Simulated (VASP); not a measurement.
# Hg (P6_3/mmc) in VASP: further runs

Hg is run at these levels: PBE+U, PBE; tasks: single point.

Program: VASP 6.6.1. These are calculated values, not measurements. Logs are shortened: lines on timing, memory, paths and dates and some standing lists are left out, and cuts for length are marked.

## Step 1: The cell of the first run

The structure is hexagonal, space group P6_3/mmc (No. 194). Conventional cell: a = 3.462 Å, b = 3.462 Å, c = 5.488 Å, α = 90.00°, β = 90.00°, γ = 120.00°. Within 4.5 Å of Hg (site symmetry -6m2) lie 12 Hg at 3.39 to 3.46 Å.

## Step 2: Single point, PBE+U

The input, INCAR:

```
SYSTEM = Hg
ALGO = Normal ; EDIFF = 1E-6
ENCUT = 500 ; GGA = PE
GGA_COMPAT = .False. ; ISIF = 2
ISMEAR = 0 ; LASPH = .True.
LCHARG = .True. ; LDAU = .True.
LDAUJ = 0.55 ; LDAUL = 2
LDAUPRINT = 1 ; LDAUTYPE = 1
LDAUU = 5.1 ; LELF = .True.
LREAL = .False. ; LVHAR = .True.
LWAVE = .False. ; NBANDS = 19
NELM = 200 ; PREC = Accurate
SIGMA = 0.1
```

The input, KPOINTS:

```
k-points
0
Gamma
  6 6 4
  0 0 0
```

The input, POSCAR:

```
Hg
1.0
    3.4618096384      0.0000000000      0.0000000000
   -1.7309048192      2.9980150899      0.0000000000
    0.0000000000      0.0000000000      5.4875482800
Hg
2
Direct
    0.6666666667      0.3333333333      0.7500000000
    0.3333333333      0.6666666667      0.2500000000
```

Potentials or basis: VASP PAW PBE potentials, release 64 (Hg).

Run with:

```
> cat potpaw_PBE.64/Hg/POTCAR > POTCAR
> mpirun -np 1 vasp_std > vasp.out
```

OUTCAR:

```text
SYSTEM = Hg
   EDIFF = 1E-6
   ENCUT = 500
   GGA = PE
   ISIF = 2
   ISMEAR = 0
   LASPH = .True.
   LREAL = .False.
   NELM = 200
   PREC = Accurate

 ion  position               nearest neighbor table
   1  0.667  0.333  0.750-   2 3.39   2 3.39   2 3.39   2 3.39   2 3.39   2 3.39
   2  0.333  0.667  0.250-   1 3.39   1 3.39   1 3.39   1 3.39   1 3.39   1 3.39

  LATTYP: Found a hexagonal cell.
 ALAT       =     3.4618096384
 C/A-ratio  =     1.5851675433

  Lattice vectors:

 A1 = (   3.4618096384,   0.0000000000,   0.0000000000)
 A2 = (  -1.7309048192,   2.9980150899,   0.0000000000)
 A3 = (   0.0000000000,   0.0000000000,   5.4875482800)

Analysis of symmetry for initial positions (statically):
=====================================================================
 Subroutine PRICEL returns:
 Original cell was already a primitive cell.

 Routine SETGRP: Setting up the symmetry group for a
 hexagonal supercell.

 Subroutine GETGRP returns: Found 24 space group operations
 (whereof 12 operations were pure point group operations)
 out of a pool of 24 trial point group operations.

The static configuration has the point symmetry D_3d.
 The point group associated with its full space group is D_6h.

Analysis of symmetry for dynamics (positions and initial velocities):
=====================================================================
 Subroutine PRICEL returns:
 Original cell was already a primitive cell.

 Routine SETGRP: Setting up the symmetry group for a
 hexagonal supercell.

 Subroutine GETGRP returns: Found 24 space group operations
 (whereof 12 operations were pure point group operations)
 out of a pool of 24 trial point group operations.

The dynamic configuration has the point symmetry D_3d.
 The point group associated with its full space group is D_6h.

 Subroutine INISYM returns: Found 24 space group operations
 (whereof 12 operations are pure point group operations),
 and found     1 'primitive' translations

[... 173 lines left out ...]
  0.0000  0.9693 -0.0000 -0.0000  0.0000
  0.0000 -0.0000  0.9700  0.0000 -0.0000
 -0.0000 -0.0000  0.0000  0.9693 -0.0000
 -0.0000  0.0000 -0.0000 -0.0000  0.9695

spin component  2

  0.9695  0.0000  0.0000 -0.0000 -0.0000
  0.0000  0.9693 -0.0000 -0.0000  0.0000
  0.0000 -0.0000  0.9700  0.0000 -0.0000
 -0.0000 -0.0000  0.0000  0.9693 -0.0000
 -0.0000  0.0000 -0.0000 -0.0000  0.9695

 occupancies and eigenvectors

  o =  0.9693  v =  0.0000  1.0000 -0.0000 -0.0000  0.0000  0.0000  0.0000  0.0000  0.0000  0.0000      0.0000  0.0000  0.0000  0.0000  0.0000  0.0000  0.0000  0.0000  0.0000  0.0000
  o =  0.9693  v =  0.0000  0.0000  0.0000  0.0000  0.0000  0.0000  1.0000 -0.0000 -0.0000  0.0000      0.0000  0.0000  0.0000  0.0000  0.0000  0.0000  0.0000  0.0000  0.0000  0.0000
  o =  0.9693  v =  0.0000 -0.0000 -0.0000 -1.0000 -0.0000  0.0000  0.0000  0.0000  0.0000  0.0000      0.0000  0.0000  0.0000  0.0000  0.0000  0.0000  0.0000  0.0000  0.0000  0.0000
  o =  0.9693  v =  0.0000  0.0000  0.0000  0.0000  0.0000  0.0000 -0.0000 -0.0000 -1.0000 -0.0000      0.0000  0.0000  0.0000  0.0000  0.0000  0.0000  0.0000  0.0000  0.0000  0.0000
  o =  0.9695  v =  0.0000  0.0000  0.0000  0.0000  0.0000  0.0000 -0.0000  0.0000 -0.0000  1.0000      0.0000  0.0000  0.0000  0.0000  0.0000  0.0000  0.0000  0.0000  0.0000  0.0000
  o =  0.9695  v =  0.0000 -0.0000  0.0000 -0.0000  1.0000  0.0000  0.0000  0.0000  0.0000  0.0000      0.0000  0.0000  0.0000  0.0000  0.0000  0.0000  0.0000  0.0000  0.0000  0.0000
  o =  0.9695  v =  1.0000  0.0000  0.0000  0.0000  0.0000  0.0000  0.0000  0.0000  0.0000  0.0000      0.0000  0.0000  0.0000  0.0000  0.0000  0.0000  0.0000  0.0000  0.0000  0.0000
  o =  0.9695  v =  0.0000  0.0000  0.0000  0.0000  0.0000  1.0000  0.0000  0.0000  0.0000  0.0000      0.0000  0.0000  0.0000  0.0000  0.0000  0.0000  0.0000  0.0000  0.0000  0.0000
  o =  0.9700  v =  0.0000  0.0000  0.0000  0.0000  0.0000  0.0000  0.0000  1.0000 -0.0000 -0.0000      0.0000  0.0000  0.0000  0.0000  0.0000  0.0000  0.0000  0.0000  0.0000  0.0000
  o =  0.9700  v =  0.0000  0.0000  1.0000 -0.0000 -0.0000  0.0000  0.0000  0.0000  0.0000  0.0000      0.0000  0.0000  0.0000  0.0000  0.0000  0.0000  0.0000  0.0000  0.0000  0.0000

 number of electron      24.0000000 magnetization

 Free energy of the ion-electron system (eV)
  ---------------------------------------------------
  ext. energy  EPLUGINS =         0.00000000
  ---------------------------------------------------
  free energy    TOTEN  =         1.72116446 eV

  energy without entropy =        1.72287354  energy(sigma->0) =        1.72201900

 E-fermi :   0.8461     XC(G=0):  -9.7445

 val. band max:        0.7677033460   @ k =   0.3333   0.0000   0.0000
 cond. band min:       1.3662866790   @ k =   0.5000   0.0000   0.5000
 fundamental gap:      0.5985833330
 Fermi energy:         0.8460756662

 k-point     1 :       0.0000    0.0000    0.0000
  band No.  band energies     occupation
      1      -7.3328      2.00000
      2      -6.9469      2.00000
      3      -6.9326      2.00000
      4      -6.9326      2.00000
      5      -6.8509      2.00000
      6      -6.8509      2.00000
[... 439 lines left out ...]
      6      -6.7190      2.00000
[... 11 lines left out ...]
     18      11.9088      0.00000
     19      14.4251      0.00000

------------------------ aborting loop because EDIFF is reached ----------------------------------------

  FORCE on cell =-STRESS in cart. coord.  units (eV):
  Direction    XX          YY          ZZ          XY          YZ          ZX
  --------------------------------------------------------------------------------------
  -------------------------------------------------------------------------------------
  Total        0.5131012      0.5131012      0.6110448      0.0000000      0.0000000      0.0000000
  in kB       14.4343847     14.4343847     17.1897000      0.0000000      0.0000000      0.0000000
  external PRESSURE =      15.3528232 kB  Pullay stress =       0.0000000 kB

 VOLUME and BASIS-vectors are now :
 -----------------------------------------------------------------------------
  energy-cutoff  :      500.00
  volume of cell :       56.95
      direct lattice vectors                 reciprocal lattice vectors
     3.461809638  0.000000000  0.000000000     0.288866259  0.166777012  0.000000000
    -1.730904819  2.998015090  0.000000000     0.000000000  0.333554025  0.000000000
     0.000000000  0.000000000  5.487548280     0.000000000  0.000000000  0.182230743

 POSITION                                       TOTAL-FORCE (eV/Angst)
 -----------------------------------------------------------------------------------
      1.73090      0.99934      4.11566        -0.000000     -0.000000     -0.000000
     -0.00000      1.99868      1.37189         0.000000      0.000000      0.000000
 -----------------------------------------------------------------------------------
    total drift:                               -0.000000      0.000000     -0.000000

  FREE ENERGIE OF THE ION-ELECTRON SYSTEM (eV)
  ---------------------------------------------------
  free  energy   TOTEN  =         1.7211644574 eV

  energy  without entropy=        1.7228735411  energy(sigma->0) =        1.72201900
```

OSZICAR:

```text
N       E                     dE             d eps       ncg     rms          rms(c)
DAV:   1     0.175922535846E+03    0.17592E+03   -0.12195E+04   798   0.115E+03
DAV:   2     0.664941014955E+01   -0.16927E+03   -0.16467E+03   834   0.296E+02
DAV:   3     0.173502934311E+01   -0.49144E+01   -0.49072E+01   954   0.598E+01
DAV:   4     0.172581802266E+01   -0.92113E-02   -0.92107E-02   865   0.273E+00
DAV:   5     0.172580127440E+01   -0.16748E-04   -0.16748E-04   883   0.105E-01    0.360E+00
DAV:   6     0.173550543699E+01    0.97042E-02   -0.86750E-02   831   0.265E+00    0.174E+00
DAV:   7     0.172341854300E+01   -0.12087E-01   -0.14711E-02   839   0.960E-01    0.539E-01
DAV:   8     0.172115993899E+01   -0.22586E-02   -0.48300E-03   833   0.735E-01    0.586E-02
DAV:   9     0.172116363805E+01    0.36991E-05   -0.17773E-05   847   0.422E-02    0.312E-02
DAV:  10     0.172116445737E+01    0.81932E-06   -0.54246E-06   875   0.215E-02
   1 F= 0.17211645E+01 E0= 0.17220190E+01  d E =-.170908E-02
```

stdout:

```text
POSCAR found type information on POSCAR Hg
 POSCAR found :  1 types and       2 ions
 scaLAPACK will be used
 LDA part: xc-table for (Slater+PW92), standard interpolation
 POSCAR, INCAR and KPOINTS ok, starting setup
 FFT: planning ... GRIDC
 FFT: planning ... GRID_SOFT
 FFT: planning ... GRID
 WAVECAR not read
 entering main loop
```

Run time: 28 s. Hardware: 1 thread of Intel Xeon Platinum 8259CL at 2.50GHz (Skylake/Cascade Lake), shared host; peak memory 0.17 GiB.

What came out:

| Quantity | Value |
| --- | --- |
| Free energy | 1.7212 eV |
| Pressure | 1.5 GPa |
| Band gap on the k mesh | zero (bands 12 and 13 overlap by 0.01 eV) |

Eigenvalues of the final occupation matrices:
```tsv
site	spin	trace	eigenvalues
site 1 d	1	4.85	0.97 0.97 0.97 0.97 0.97
site 1 d	2	4.85	0.97 0.97 0.97 0.97 0.97
site 2 d	1	4.85	0.97 0.97 0.97 0.97 0.97
site 2 d	2	4.85	0.97 0.97 0.97 0.97 0.97
```

Caveat: spin-orbit coupling is left out, which moves the levels of the heavy elements; U without spin polarisation on a metal has little footing; the U is typed as a test and isn't derived for this compound.

## Step 3: Single point, PBE+U

The input, INCAR:

```
PREC = Accurate
ENCUT = 500
EDIFF = 1E-6
ISMEAR = 1
SIGMA = 0.13605693122994
LREAL = False
LASPH = True
NELM = 200
ALGO = Normal
ISIF = 2
LWAVE = False
LCHARG = False
LDAU = True
LDAUTYPE = 2
LDAUL = 2
LDAUU = 0.9
LDAUJ = 0
LDAUPRINT = 1
GGA = PE
NBANDS = 19
GGA_COMPAT = False
```

The input, KPOINTS:

```
regular mesh
0
Gamma
  6 6 4
```

POSCAR is that of step 2.

Potentials or basis: VASP PAW PBE potentials, release 64 (Hg).

Run with:

```
> cat potpaw_PBE.64/Hg/POTCAR > POTCAR
> mpirun -np 1 vasp_std > vasp.out
```

It took 25 s on 1 thread of Intel Xeon Platinum 8259CL at 2.50GHz (Skylake/Cascade Lake), shared host; peak memory 0.18 GiB.

It converged, with:

* Free energy: 0.1718 eV
* Pressure: 1.4 GPa
* Band gap on the k mesh: zero (bands 12 and 13 overlap by 0.07 eV)

Levels at points of the mesh, in eV from the Fermi level:
```csv
k point,band 9,band 10,band 11,band 12,band 13,band 14,band 15,band 16
"(0.00, 0.00, 0.00)",-5.98,-5.47,-5.47,-1.11,-0.11,11.25,11.25,12.95
"(0.50, 0.00, 0.00)",-5.40,-5.39,-2.07,-1.42,2.79,3.61,4.42,6.82
"(0.00, 0.00, 0.50)",-5.63,-5.63,-5.31,-5.31,6.81,6.81,12.26,12.26
"(0.50, 0.00, 0.50)",-5.42,-5.42,-0.94,-0.94,0.55,0.55,8.68,8.68
```

Eigenvalues of the final occupation matrices:
```tsv
site	spin	trace	eigenvalues
site 1 d	1	4.71	0.94 0.94 0.94 0.94 0.94
site 1 d	2	4.71	0.94 0.94 0.94 0.94 0.94
site 2 d	1	4.71	0.94 0.94 0.94 0.94 0.94
site 2 d	2	4.71	0.94 0.94 0.94 0.94 0.94
```

Caveat: spin-orbit coupling is left out, which moves the levels of the heavy elements; U without spin polarisation on a metal has little footing; the U is typed as a test and isn't derived for this compound.

## Step 4: Single point, PBE, collinear spin, zero start

The input, INCAR:

```
PREC = Accurate
ENCUT = 500
EDIFF = 1E-6
ISMEAR = 0
SIGMA = 0.1
LREAL = False
LASPH = True
NELM = 200
ALGO = Normal
ISIF = 2
LWAVE = False
LCHARG = False
ISPIN = 2
MAGMOM = 0 0
LORBIT = 11
GGA = PE
NBANDS = 23
GGA_COMPAT = False
```

KPOINTS is that of step 3.

POSCAR is that of step 3.

Run with:

```
> cat potpaw_PBE.64/Hg/POTCAR > POTCAR
> mpirun -np 1 vasp_std > vasp.out
```

Run time: 59 s. Hardware: 1 thread of Intel Xeon Platinum 8259CL at 2.50GHz (Skylake/Cascade Lake), shared host; peak memory 0.21 GiB.

The run converged. Its results:

| Item | Value |
| --- | --- |
| Free energy | -0.3387 eV |
| Pressure | 1.3 GPa |
| Band gap on the k mesh | zero (filled and empty bands overlap) |
| Net moment | 0.00 μB per cell |
| Valence electrons inside the program's atomic spheres | Hg 10.43 |

Stress tensor (GPa, compression positive):
```
1.18 0.00 0.00
0.00 1.18 0.00
0.00 0.00 1.46
```

Levels at points of the mesh, in eV from the Fermi level:
Spin up:
```tsv
k point	band 10	band 11	band 12	band 13	band 14	band 15
(0.00, 0.00, 0.00)	-5.15	-5.15	-1.10	-0.15	11.21	11.21
(0.50, 0.00, 0.00)	-5.06	-2.05	-1.45	2.75	3.57	4.40
(0.00, 0.00, 0.50)	-5.31	-5.26	-5.26	6.79	6.79	12.22
(0.50, 0.00, 0.50)	-5.10	-0.95	-0.95	0.52	0.52	8.65
```
Spin down:
```csv
k point,band 8,band 9,band 10,band 11,band 12,band 13,band 14,band 15,band 16,band 17
"(0.00, 0.00, 0.00)",-5.67,-5.67,-5.15,-5.15,-1.10,-0.15,11.21,11.21,12.93,13.37
"(0.50, 0.00, 0.00)",-5.15,-5.08,-5.06,-2.05,-1.45,2.75,3.57,4.40,6.77,7.06
"(0.00, 0.00, 0.50)",-5.31,-5.31,-5.31,-5.26,-5.26,6.79,6.79,12.22,12.22,12.22
"(0.50, 0.00, 0.50)",-5.14,-5.10,-5.10,-0.95,-0.95,0.52,0.52,8.65,8.65,9.50
```

Caveat: spin-orbit coupling is left out, which moves the levels of the heavy elements.

## Step 5: Summary

| level | spin | U | smearing | LDAUTYPE | hund's J | gap on the mesh (eV) | pressure (GPa) |
| --- | --- | --- | --- | --- | --- | --- | --- |
| PBE+U | off | Hg d U = 5.1 eV, J = 0.55 eV | gaussian 0.1 eV | 1 | 0.55 | none | 1.5 |
| PBE+U | off | Hg d U = 0.9 eV | methfessel-paxton 0.136057 eV | - | - | none | 1.4 |
| PBE | collinear, zero start | - | gaussian 0.1 eV | - | - | none | 1.3 |

Alike in all rows: task single point; potentials or basis VASP PAW PBE potentials, release 64 (Hg); cell as given; k mesh 6 × 6 × 4; cutoff (eV) 500.

Caveats: spin-orbit coupling is left out, which moves the levels of the heavy elements; U without spin polarisation on a metal has little footing (at least some runs); the U is typed as a test and isn't derived for this compound (at least some runs).

Absolute energies hang on the potentials; compare differences alone.

The gap in the log of VASP goes by the Fermi energy; the results here count the filled bands.